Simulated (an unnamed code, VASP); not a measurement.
## MnCuO2 in VASP and in the unnamed code

```
CELL_PARAMETERS angstrom
2.76500 -1.44200 0.00000
2.76500 1.44200 0.00000
-1.48671 0.00000 5.70755
ATOMIC_POSITIONS crystal
Mn 0.00000 0.00000 0.00000
Cu 0.50000 0.50000 0.50000
O 0.41600 0.41600 0.14300
O 0.58400 0.58400 0.85700
```

Alike in both runs: task single point; functional LDA; k mesh 7 × 7 × 4; occupations gaussian, width 0.05 eV; collinear spin; Hubbard terms Mn d U = 4.0 eV, J = 0.9 eV, Cu d U = 4.0 eV, J = 0.9 eV.

|  | VASP | unnamed code |
| --- | --- | --- |
| version | VASP 6.6.1 | unnamed code |
| potentials or method | VASP PAW LDA potentials, release 64 (Mn_pv, Cu, O), cutoff 520 eV | scalar-relativistic, plane waves, PAW |
| valence electrons in the cell | 36 | 46 |

```csv
,VASP,unnamed code,unnamed code less VASP
gap on the k mesh at the Fermi level (eV),none,none,-
pressure (GPa),12.6,12.8,+0.14
"traceless stress, the component that is largest in VASP (GPa)",-14.24,-13.70,+0.538
rms of the force components (eV/Å),2.652,2.545,-0.1066
net moment per atom (μB),0.99,0.99,-0.001
size of the moment on the site where the two differ most (μB),3.60,3.01,-0.596
```

LDA's correlation is that of Perdew and Zunger in VASP and of Perdew and Wang (1992) in the unnamed code. Site moments also hang on the region over which each program counts them. The programs project onto different local orbitals, so the same U acts differently, and such runs can settle in different states. Atom by atom the forces differ by 0.107 eV/Å (rms over components). A gap of «none» marks a metal or a gap that the smearing closes. VASP's potentials hold 36 valence electrons a cell and the unnamed code's 46, so a difference there can come from the potentials and not from the codes. The unnamed code's warnings: filled band counts differ across k points.

Cost of the runs:

- unnamed code: 11 s of wall time on 2 threads of an Arm Neoverse V1, started by `dft run input.yaml --threads 2 --pin off --max-ram 3072MiB --backend cpu --events-out ev --progress --plain --runs-dir out`.

Each run was timed once on a shared host, so it is rough. A time includes anything else that the run computed. The unnamed code was a development build. These times show the scale of the cost.
